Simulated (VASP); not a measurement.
# TiH5 (P-6m2) in VASP: a series of runs, part 2 of 2

VASP 6.6.1. Earlier steps stand in the parts before.

## 3. Single point, PBE

This run uses another cell than the first one, of 11.78 Å³/atom.

INCAR reads:

```
SYSTEM = TiH5
  ALGO = Normal
  EDIFF = 1E-6
  ENCUT = 520
  GGA = PE
  ISIF = 2
  ISMEAR = 0
  LASPH = .TRUE.
  LCHARG = .FALSE.
  LREAL = .FALSE.
  LWAVE = .FALSE.
  NBANDS = 18
  NELM = 100
  PREC = Accurate
  SIGMA = 0.1
```

KPOINTS reads:

```
k-points
0
G
  6 6 2
  0 0 0
```

POSCAR reads:

```
TiH5
1.0
    2.5362733900      0.0000000000      0.0000000000
   -1.2681367000      2.1964771900      0.0000000000
    0.0000000000      0.0000000000     12.6912230500
Ti H
1 5
Direct
    0.0000000000      0.0000000000      0.0000000000
    0.6666666700      0.3333333300      0.1697627500
    0.0000000000      0.0000000000      0.3333671700
    0.6666666700      0.3333333300      0.5000000000
    0.0000000000      0.0000000000      0.6666328300
    0.6666666700      0.3333333300      0.8302372500
```

Potentials or basis: VASP PAW PBE potentials, release 64 (Ti_sv, H).

The run is started by

```sh
$ cat potpaw_PBE.64/Ti_sv/POTCAR potpaw_PBE.64/H/POTCAR > POTCAR
$ mpirun -np 1 vasp_std > vasp.out
```

Wall time 13 s (1 thread of Intel Xeon Platinum 8488C (Sapphire Rapids), shared host); peak memory 0.18 GiB.

Results (log left out):

- Free energy: -14.8845 eV
- Pressure: -9.6 GPa
- Largest force: 1.808 eV/Å
- Band gap on the k mesh: zero (an odd number of electrons rules out a gap without spin polarisation)

Forces on the atoms (eV/Å):
```
Ti   0.000  0.000  0.000
H    0.000  0.000 -1.808
H    0.000  0.000  0.149
H    0.000  0.000  0.000
H    0.000  0.000 -0.149
H    0.000  0.000  1.808
```

Stress tensor (GPa, compression positive):
```
 -1.49   0.00   0.00
  0.00  -1.49   0.00
  0.00   0.00 -25.70
```

Levels at points of the mesh, in eV from the Fermi level:
```tsv
k point	band 6	band 7	band 8	band 9	band 10	band 11	band 12	band 13
(0.00, 0.00, 0.00)	-4.81	-4.58	-2.64	-2.63	-1.10	1.26	1.26	3.29
(0.50, 0.00, 0.00)	-1.92	-0.22	0.38	0.71	1.35	1.96	2.39	2.98
(0.00, 0.00, 0.50)	-5.12	-3.98	-3.48	-2.09	-1.08	1.26	1.26	3.04
(0.50, 0.00, 0.50)	-1.92	-0.16	0.18	0.98	1.22	1.95	2.39	2.98
```

Caveat: the k points lie up to 0.48 Å⁻¹ apart, too coarse for converged energies and pressures of a metal; an odd number of electrons without spin polarisation forces a metal; a magnetic or distorted state may lie lower.

## 4. Relaxation of cell and atoms, PBE

This run uses another cell than the first one, of 11.78 Å³/atom.

INCAR reads:

```
SYSTEM = TiH5
  PREC = Accurate
  ENCUT = 600
  EDIFF = 1E-6
  ISMEAR = 0
  SIGMA = 0.1
  LREAL = .FALSE.
  LASPH = .TRUE.
  NELM = 80
  ALGO = Normal
  ISIF = 3
  LWAVE = .FALSE.
  LCHARG = .FALSE.
  GGA = PE
  IBRION = 2
  NSW = 90
  EDIFFG = -0.04
```

KPOINTS reads:

```
regular mesh
0
G
  6 6 2
  0 0 0
```

POSCAR is that of step 3.

The run is started by

```sh
$ cat potpaw_PBE.64/Ti_sv/POTCAR potpaw_PBE.64/H/POTCAR > POTCAR
$ mpirun -np 1 vasp_std > vasp.out
```

It took 4.3 min on 1 thread of Intel Xeon Platinum 8488C (Sapphire Rapids), shared host; peak memory 0.23 GiB.

The run converged. Its results:

| Item | Value |
| --- | --- |
| Free energy | -22.4391 eV |
| Relaxed volume | 6.50 Å³/atom |
| Relaxed cell | a = 3.139 Å, b = 3.139 Å, c = 4.572 Å, α = 90.00°, β = 90.00°, γ = 120.00° |
| Space group after relaxing (to 0.1 Å) | P-6m2 (No. 187) |
| Energy gained by relaxing | 1259.2 meV/atom |
| Ionic steps | 27 |
| Pressure after relaxing | -0.5 GPa |
| Largest force after relaxing | 0.018 eV/Å |
| Band gap on the k mesh | zero (an odd number of electrons rules out a gap without spin polarisation) |

Forces in eV/Å, atoms in the order of the input:
```
Ti   0.000  0.000  0.000
H    0.000  0.000  0.008
H    0.000  0.000 -0.018
H    0.000  0.000  0.000
H    0.000  0.000  0.018
H    0.000  0.000 -0.008
```

Step by step:
```tsv
step	energy change (eV)	largest force (eV/Å)	pressure (GPa)	volume (Å³)
1	0.0000	1.8090	-9.51	70.70
2	-1.3573	1.8496	-8.62	63.62
3	-4.0249	0.8986	11.71	43.16
4	-4.7759	0.6930	4.64	44.42
5	-5.6112	0.7527	-4.61	44.87
6	-5.2011	1.8576	10.79	39.02
7	-5.7251	0.7570	-5.98	44.53
8	-5.7394	0.7595	-6.24	44.44
9	-6.1057	1.0124	-4.12	40.84
10	-6.4582	1.9616	29.31	30.43
11	-6.3484	1.4893	2.03	37.22
12	-6.6686	1.4601	11.00	33.79
13	-6.6803	1.3262	18.83	32.10
14	-6.7298	1.3392	21.01	31.77
15	-6.7298	1.3404	20.97	31.76
16	-6.8329	1.2622	18.46	32.24
17	-7.0860	1.0529	11.82	33.72
18	-7.3805	0.7398	2.25	36.81
19	-7.4144	0.5646	-6.86	43.54
20	-7.4702	0.5578	-4.02	40.47
21	-7.5148	0.4002	-3.73	40.27
22	-7.5336	0.5445	-2.95	40.01
23	-7.5499	0.1577	-0.50	39.27
24	-7.5505	0.1728	-0.88	39.38
25	-7.5539	0.0437	-0.74	39.26
26	-7.5543	0.0967	-0.72	39.20
27	-7.5554	0.0182	-0.53	39.01
```

Final structure:
```
Ti H
1.0
     3.13894    0.00000    0.00000
    -1.56947    2.71840    0.00000
     0.00000    0.00000    4.57193
Ti H
1 5
Direct
  0.00000 0.00000 0.00000
  0.66667 0.33333 0.27497
  0.00000 0.00000 0.40807
  0.66667 0.33333 0.50000
  0.00000 0.00000 0.59193
  0.66667 0.33333 0.72503
```

Levels at points of the mesh, in eV from the Fermi level:
```csv
k point,band 4,band 5,band 6,band 7,band 8,band 9,band 10,band 11,band 12
"(0.00, 0.00, 0.00)",-33.25,-12.10,-4.41,-4.16,-0.36,0.62,0.62,1.75,1.75
"(0.50, 0.00, 0.00)",-33.30,-9.37,-6.92,-3.53,-1.46,1.32,1.90,2.07,2.56
"(0.00, 0.00, 0.50)",-33.25,-11.47,-7.05,-2.02,-1.18,0.65,0.65,1.65,1.65
"(0.50, 0.00, 0.50)",-33.30,-8.95,-6.50,-4.58,-0.69,-0.56,0.71,1.12,2.57
```

Caveat: the k points lie up to 0.69 Å⁻¹ apart in the final cell, too coarse for converged energies and pressures of a metal; the volume moved by over 15 % at a fixed basis, so the end points are rough; an odd number of electrons without spin polarisation forces a metal; a magnetic or distorted state may lie lower.

## 5. Single point, PBE

This run uses another cell than the first one, of 8.45 Å³/atom.

INCAR reads:

```
ALGO = Normal
EDIFF = 1E-6
ENCUT = 520
GGA = PE
ISIF = 2
ISMEAR = 0
LASPH = True
LCHARG = False
LREAL = False
LWAVE = False
NBANDS = 18
NELM = 100
PREC = Accurate
SIGMA = 0.1
```

KPOINTS reads:

```
k-points
0
Gamma
  18 18 6
```

POSCAR reads:

```
TiH5
1.0
    2.7846681932      0.0000000000      0.0000000000
   -1.3923340966      2.4115933964      0.0000000000
    0.0000000000      0.0000000000      7.5536122444
Ti H
1 5
Direct
    0.0000000000      0.0000000000      0.0000000000
    0.6666666667      0.3333333333      0.1515815991
    0.0000000000      0.0000000000      0.4473797749
    0.6666666667      0.3333333333      0.5000000000
    0.0000000000      0.0000000000      0.5526202251
    0.6666666667      0.3333333333      0.8484184009
```

The run is started by

```sh
$ cat potpaw_PBE.64/Ti_sv/POTCAR potpaw_PBE.64/H/POTCAR > POTCAR
$ mpirun -np 1 vasp_std > vasp.out
```

It took 68 s on 1 thread of Intel Xeon Platinum 8488C (Sapphire Rapids), shared host; peak memory 0.26 GiB.

Results (log left out):

```
Free energy            : -22.1487 eV
Pressure               : -0.2 GPa
Largest force          : 0.009 eV/Å
Band gap on the k mesh : zero (an odd number of electrons rules out a gap without spin polarisation)
```

Forces on the atoms (eV/Å):
```
Ti   0.000  0.000  0.000
H    0.000  0.000  0.009
H    0.000  0.000  0.005
H    0.000  0.000  0.000
H    0.000  0.000 -0.005
H    0.000  0.000 -0.009
```

Levels at points of the mesh, in eV from the Fermi level:
```
           k point  band 6  band 7  band 8  band 9  band 10  band 11
(0.00, 0.00, 0.00)   -7.43   -4.66   -0.97    0.91     0.91     2.47
(0.50, 0.00, 0.00)   -4.60   -4.10   -1.32   -0.33     1.29     1.81
(0.00, 0.00, 0.50)   -7.60   -4.26   -1.36    0.91     0.91     2.47
(0.50, 0.00, 0.50)   -4.61   -4.13   -1.08   -0.59     1.13     1.81
```

Caveat: an odd number of electrons without spin polarisation forces a metal; a magnetic or distorted state may lie lower.

## 6. Relaxation of cell and atoms, PBE

INCAR reads:

```
PREC = Accurate
ENCUT = 600
EDIFF = 1E-6
ISMEAR = 0
SIGMA = 0.1
LREAL = F
LASPH = T
NELM = 100
ALGO = Normal
ISIF = 3
LWAVE = F
LCHARG = F
GGA = PE
IBRION = 2
NSW = 100
EDIFFG = -0.01
```

KPOINTS reads:

```
Automatic mesh
0
Gamma
  18 18 6
```

POSCAR reads:

```
TiH5
1.0
    2.7901965622      0.0000000000      0.0000000000
   -1.3950982811      2.4163811044      0.0000000000
    0.0000000000      0.0000000000      7.6165729140
Ti H
1 5
Direct
    0.0000000000      0.0000000000      0.0000000000
    0.6666666667      0.3333333333      0.1489362418
    0.0000000000      0.0000000000      0.4480360063
    0.6666666667      0.3333333333      0.5000000000
    0.0000000000      0.0000000000      0.5519639937
    0.6666666667      0.3333333333      0.8510637582
```

Potentials or basis: VASP PAW PBE potentials, release 64 (Ti_sv, H).

The run is started by

```sh
$ cat potpaw_PBE.64/Ti_sv/POTCAR potpaw_PBE.64/H/POTCAR > POTCAR
$ mpirun -np 1 vasp_std > vasp.out
```

It took 2.4 min on 1 thread of Intel Xeon Platinum 8488C (Sapphire Rapids), shared host; peak memory 0.28 GiB.

Results (log left out):

| Item | Value |
| --- | --- |
| Free energy | -22.1504 eV |
| Relaxed volume | 8.52 Å³/atom |
| Relaxed cell | a = 2.781 Å, b = 2.781 Å, c = 7.630 Å, α = 90.00°, β = 90.00°, γ = 120.00° |
| Space group after relaxing (to 0.1 Å) | P-6m2 (No. 187) |
| Energy gained by relaxing | 0.1 meV/atom |
| Ionic steps | 5 |
| Pressure after relaxing | 0.0 GPa |
| Largest force after relaxing | 0.007 eV/Å |
| Band gap on the k mesh | zero (an odd number of electrons rules out a gap without spin polarisation) |

Forces on the atoms (eV/Å):
```
Ti   0.000  0.000  0.000
H    0.000  0.000  0.007
H    0.000  0.000  0.000
H    0.000  0.000  0.000
H    0.000  0.000  0.000
H    0.000  0.000 -0.007
```

Stress tensor (GPa, compression positive):
```
 0.09  0.00  0.00
 0.00  0.09  0.00
 0.00  0.00 -0.17
```

The path:
| step | energy change (eV) | largest force (eV/Å) | pressure (GPa) | volume (Å³) |
| --- | --- | --- | --- | --- |
| 1 | 0.0000 | 0.0643 | -0.04 | 51.35 |
| 2 | -0.0001 | 0.1141 | -0.24 | 51.34 |
| 3 | -0.0002 | 0.0374 | -0.15 | 51.34 |
| 4 | -0.0005 | 0.0296 | -0.12 | 51.28 |
| 5 | -0.0008 | 0.0073 | 0.00 | 51.11 |

Final structure:
```
Ti H
1.0
     2.78131    0.00000    0.00000
    -1.39065    2.40868    0.00000
     0.00000    0.00000    7.62977
Ti H
1 5
Direct
  0.00000 0.00000 0.00000
  0.66667 0.33333 0.15036
  0.00000 0.00000 0.44795
  0.66667 0.33333 0.50000
  0.00000 0.00000 0.55205
  0.66667 0.33333 0.84964
```

Levels at points of the mesh, in eV from the Fermi level:
```
           k point  band 6  band 7  band 8  band 9  band 10  band 11
(0.00, 0.00, 0.00)   -7.44   -4.66   -0.99    0.91     0.91     2.48
(0.50, 0.00, 0.00)   -4.59   -4.11   -1.31   -0.36     1.29     1.81
(0.00, 0.00, 0.50)   -7.59   -4.29   -1.36    0.91     0.91     2.48
(0.50, 0.00, 0.50)   -4.60   -4.13   -1.09   -0.59     1.15     1.81
```

Caveat: an odd number of electrons without spin polarisation forces a metal; a magnetic or distorted state may lie lower.

## 7. Summary

```csv
task,cell,k mesh,cutoff (eV),gap on the mesh (eV),pressure (GPa),largest force (eV/Å)
single point,"a = 2.790, b = 2.790, c = 7.617 Å, angles 90.0, 90.0, 120.0°, 6 atoms, atomic positions A",6 × 6 × 2,520,none,-0.2,0.01
single point,"a = 2.536, b = 2.536, c = 12.691 Å, angles 90.0, 90.0, 120.0°, 6 atoms, atomic positions B",6 × 6 × 2,520,none,-9.6,1.81
relaxation of cell and atoms,"relaxed from a = 2.536, b = 2.536, c = 12.691 Å, angles 90.0, 90.0, 120.0°, 6 atoms, atomic positions B",6 × 6 × 2,600,none,-0.5,0.02
single point,"a = 2.785, b = 2.785, c = 7.554 Å, angles 90.0, 90.0, 120.0°, 6 atoms, atomic positions C",18 × 18 × 6,520,none,-0.2,0.01
relaxation of cell and atoms,"relaxed from a = 2.790, b = 2.790, c = 7.617 Å, angles 90.0, 90.0, 120.0°, 6 atoms, atomic positions A",18 × 18 × 6,600,none,0.0,0.01
```

Alike in all rows: level PBE; potentials or basis VASP PAW PBE potentials, release 64 (Ti_sv, H); no spin polarisation; smearing gaussian 0.1 eV.

Caveats: some runs use coarse meshes; an odd number of electrons without spin polarisation forces a metal; a magnetic or distorted state may lie lower; the volume moved by over 15 % at a fixed basis, so the end points are rough (at least some runs).

Absolute energies hang on the potentials; compare differences alone.
